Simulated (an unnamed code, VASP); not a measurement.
Hf2N: VASP beside the unnamed code

The input POSCAR:

```
Hf2N
1.0
    5.3693977654      0.0676091837     -0.0100803791
    0.0676091837      5.3410076941     -0.0219378807
   -0.0061511044     -0.0133866191      3.2797232594
Hf N
4 2
Direct
    0.3051421287      0.3155232424      0.0022894410
    0.7149827838      0.7047324257     -0.0067798012
    0.7914297399      0.2086445349      0.4845145773
    0.2056250317      0.8024808480      0.5019572923
    0.0025836130      0.0049123148     -0.0173675411
    0.5018637063      0.5025965176      0.5211968231
```

Contents of INCAR.step1:

```
  PREC = Accurate
  ENCUT = 520
  ISMEAR = 0
  SIGMA = 0.1
  LREAL = F
  LASPH = T
  NELM = 60
  NBANDS = 34
  GGA = PE
  ALGO = Normal
  EDIFF = 1E-4
  LWAVE = T
  LCHARG = F
```

Contents of INCAR.step2:

```
  PREC = Accurate
  ENCUT = 520
  EDIFF = 1E-7
  ISMEAR = 0
  SIGMA = 0.1
  LREAL = F
  LASPH = T
  NELM = 60
  ALGO = Normal
  ISIF = 2
  LWAVE = F
  LCHARG = T
  METAGGA = R2SCAN
  LMIXTAU = T
  LELF = T
  LVHAR = T
  NBANDS = 34
  ISTART = 1
```

Contents of KPOINTS:

```
Automatic mesh
0
Gamma
  2 2 4
```

Input for the unnamed code:

```yaml
crystal:
  lattice:
    - [5.3693977654, 0.0676091837, -0.0100803791]
    - [0.0676091837, 5.3410076941, -0.0219378807]
    - [-0.0061511044, -0.0133866191, 3.2797232594]
  atoms:
    - { symbol: Hf, position: [0.3051421287, 0.3155232424, 0.002289441] }
    - { symbol: Hf, position: [0.7149827838, 0.7047324257, -0.0067798012] }
    - { symbol: Hf, position: [0.7914297399, 0.2086445349, 0.4845145773] }
    - { symbol: Hf, position: [0.2056250317, 0.802480848, 0.5019572923] }
    - { symbol: "N", position: [0.002583613, 0.0049123148, -0.0173675411] }
    - { symbol: "N", position: [0.5018637063, 0.5025965176, 0.5211968231] }
basis:
  ecutwfc: 500
kpoints:
  mp_grid: { grid: [2, 2, 4] }
hamiltonian:
  xc: r2scan
scf:
  occupations: { method: gaussian, width: 0.1 }
output:
  forces: true
  stress: true
  eigenvalues: true
```

Change from the starting cell: kmesh displaced: [2, 2, 4] Gamma-centred.

Alike in both runs: task single point; functional r2SCAN; k mesh 2 × 2 × 4; occupations gaussian, width 0.1 eV; no spin polarisation.

```csv
,VASP,unnamed code
version,VASP 6.6.1,unnamed code
potentials or method,"VASP PAW PBE potentials, release 64 (Hf_pv, N), cutoff 520 eV","scalar-relativistic, plane waves, PAW"
valence electrons in the cell,50,114
```

|  | VASP | unnamed code | unnamed code less VASP |
| --- | --- | --- | --- |
| gap on the k mesh at the Fermi level (eV) | none | none | - |
| pressure (GPa) | -4.5 | -3.0 | +1.45 |
| traceless stress, the component that is largest in VASP (GPa) | -3.02 | -3.03 | -0.013 |
| rms of the force components (eV/Å) | 0.535 | 0.551 | +0.0153 |

VASP's potentials were made for PBE, not for r2SCAN. Atom by atom the forces differ by 0.019 eV/Å (rms over components). A gap of «none» marks a metal or a gap that the smearing closes. With one functional, cell and mesh, what is left measures potentials, basis and numerics. VASP's potentials hold 50 valence electrons a cell and the unnamed code's 114, so a difference there can come from the potentials and not from the codes.

The k mesh is coarse, so the values compare programs but aren't converged. Spin-orbit coupling is off throughout.

Run times:

|  | VASP | unnamed code |
| --- | --- | --- |
| wall time | not given | 24 s |
| run on | 1 core | 1 thread |
| processor | AMD EPYC 9R45 (Zen 5) | Intel Xeon at 2.5 GHz (Skylake/Cascade Lake) |
| launch command | `mpirun -np 1 vasp_std > vasp.out` | `dft run input.yaml --threads 1 --pin off --max-ram 2560MiB --backend cpu --events-out ev --progress --plain --runs-dir out` |

Each time is that of a single run on a host shared with other jobs, which can slow it. A time includes anything else that the run computed. The unnamed code was a development build. These times show the scale of the cost.
